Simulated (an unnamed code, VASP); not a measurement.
**ZnO in VASP and in the unnamed code**

File INCAR:

```
SYSTEM = ZnO
  PREC = Accurate
  ENCUT = 1340
  EDIFF = 1E-6
  ISMEAR = -1
  SIGMA = 0.02
  LREAL = .False.
  LASPH = .True.
  NELM = 120
  ALGO = Normal
  ISIF = 2
  LWAVE = .False.
  LCHARG = .True.
  GGA = PE
  LELF = .True.
  LVHAR = .True.
  NBANDS = 26
  GGA_COMPAT = .False.
```

File KPOINTS:

```
Automatic mesh
0
Gamma
  12 12 6
  0 0 0
```

POSCAR

```
ZnO
1.0
    3.2353408696      0.0000000000      0.0000000000
   -1.6176704348      2.8018873830      0.0000000000
    0.0000000000      0.0000000000      5.2109518159
Zn O
2 2
Direct
    0.3333333333      0.6666666667     -0.0023477545
    0.6666666667      0.3333333333      0.4976522455
    0.3333333333      0.6666666667      0.3773477545
    0.6666666667      0.3333333333      0.8773477545
```

Input for the unnamed code:

```yaml
crystal:
  lattice:
    - [3.2353408696, 0.0, 0.0]
    - [-1.6176704348, 2.801887383, 0.0]
    - [0.0, 0.0, 5.2109518159]
  atoms:
    - { symbol: Zn, position: [0.3333333333, 0.6666666667, -0.0023477545] }
    - { symbol: Zn, position: [0.6666666667, 0.3333333333, 0.4976522455] }
    - { symbol: O, position: [0.3333333333, 0.6666666667, 0.3773477545] }
    - { symbol: O, position: [0.6666666667, 0.3333333333, 0.8773477545] }
kpoints:
  mp_grid: { grid: [12, 12, 6] }
  band_path:
    path:
      - [0.0, 0.0, 0.0]
      - [0.5, 0.0, 0.0]
      - [0.3333333333, 0.3333333333, 0.0]
      - [0.0, 0.0, 0.5]
      - [0.5, 0.0, 0.5]
      - [0.3333333333, 0.3333333333, 0.5]
    npoints: 1
hamiltonian:
  xc: pbe
scf:
  occupations: { method: fermi_dirac, width: 0.02 }
  n_extra_bands: 5
output:
  forces: true
  stress: true
  eigenvalues: true
```

Alike in both runs: task single point; functional PBE; k mesh 12 × 12 × 6; occupations fermi-dirac, width 0.02 eV; no spin polarisation.

|  | VASP | unnamed code |
| --- | --- | --- |
| version | VASP 6.6.1 | unnamed code |
| potentials or method | VASP PAW PBE potentials, release 64 (Zn, O_h) | plane waves, PAW |
| plane-wave cutoff (eV) | 1340 | 420 |
| valence electrons in the cell | 36 | 36 |

VASP gave:

```
gap on the k mesh at the Fermi level (eV)                     : 0.80
pressure (GPa)                                                : 7.0
traceless stress, the component that is largest in VASP (GPa) : 0.08
```

Task: Estimate the unnamed code's values.

Result: gap on the k mesh at the Fermi level (eV): 0.81; pressure (GPa): 6.1; traceless stress, the component that is largest in VASP (GPa): 0.10.

With one functional, cell and mesh, what is left measures potentials, basis and numerics.

Run times:

- unnamed code: 4 s of wall time on 2 threads of an Arm Neoverse V2, started by `dft run input.yaml --threads 2 --pin off --max-ram 2211MiB --backend cpu --events-out ev --progress --plain --runs-dir out`.

Each run was timed once on a shared host, so it is rough. A run may also have computed things that aren't shown. The unnamed code was a development build.
